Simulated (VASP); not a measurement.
Set up this calculation in VASP 6.6.1, as the native input.

| Property | Result |
| --- | --- |
| Task | single point |
| Functional | PBEsol |
| Potentials or basis | VASP PAW PBE potentials, release 64 (Ge_d, Sb, Te) |
| Cutoff | 520 eV |
| k mesh | 11 × 11 × 3 |
| Occupations | gaussian, width 0.15 eV |
| Spin | no spin polarisation |
| Dipole correction | no |
| Further INCAR settings | ALGO = Normal; EDIFF = 1e-07; NBANDS = 44 |

The structure of Ge2Sb2Te5 lies in POSCAR:

```
Ge2Sb2Te5
1.0
   -4.2017346381      0.0000000000      0.0000000000
   -2.1008673191     -3.6388089366      0.0000000000
    0.0000000000      0.0000000000     16.8060817248
Ge Sb Te
2 2 5
Direct
    1.0000000000      1.0000000000      0.8530683876
    0.0000000000      0.0000000000      0.1647822932
    0.3333333333      0.3333333333      0.6277024844
    0.6666666667      0.6666666667      0.3901481964
    0.0000000000      0.0000000000      0.5089253404
    0.3333333333      0.3333333333      0.2860753463
    0.6666666667      0.6666666667      0.7317753345
    0.3333333333      0.3333333333      0.9371169773
    0.6666666667      0.6666666667      0.0807337035
```

This cell differs from its parent crystal: the distance across one plane changed.

These files were run (other wordings do the same):

INCAR

```
SYSTEM = Ge2Sb2Te5
PREC     = Accurate       ! precision mode
ENCUT    = 520            ! plane-wave cutoff, eV
EDIFF    = 1E-7           ! SCF threshold, eV
ISMEAR   = 0              ! smearing method
SIGMA    = 0.15           ! smearing width, eV
LREAL    = .False.        ! projectors in reciprocal space
LASPH    = .True.         ! aspherical terms in the spheres
NELM     = 80             ! most SCF steps
ALGO     = Normal         ! electronic algorithm
ISIF     = 2              ! what is computed and relaxed
LWAVE    = .False.        ! write WAVECAR
LCHARG   = .False.        ! write CHGCAR
GGA      = PS             ! functional
NBANDS   = 44             ! bands
```

KPOINTS

```
regular mesh
0
Gamma
  11 11 3
  0 0 0
```

Potentials or basis: VASP PAW PBE potentials, release 64 (Ge_d, Sb, Te).

Launch:

```sh
$ cat potpaw_PBE.64/Ge_d/POTCAR potpaw_PBE.64/Sb/POTCAR potpaw_PBE.64/Te/POTCAR > POTCAR
$ mpirun -np 1 vasp_std > vasp.out
```

It gave:

```
Pressure               : 0.6 GPa
Largest force          : 0.188 eV/Å
Band gap on the k mesh : zero (bands 34 and 35 overlap by 0.05 eV)
```

Caveat: the cell differs from its parent crystal (the distance across one plane changed); the PAW data sets were made with another functional, which shifts forces and pressure a little; spin-orbit coupling is left out, which moves the levels of the heavy elements.

Run time: 7.7 min on 1 thread of AMD EPYC 9R45 (Zen 5), on a shared host, peak memory 0.59 GiB.
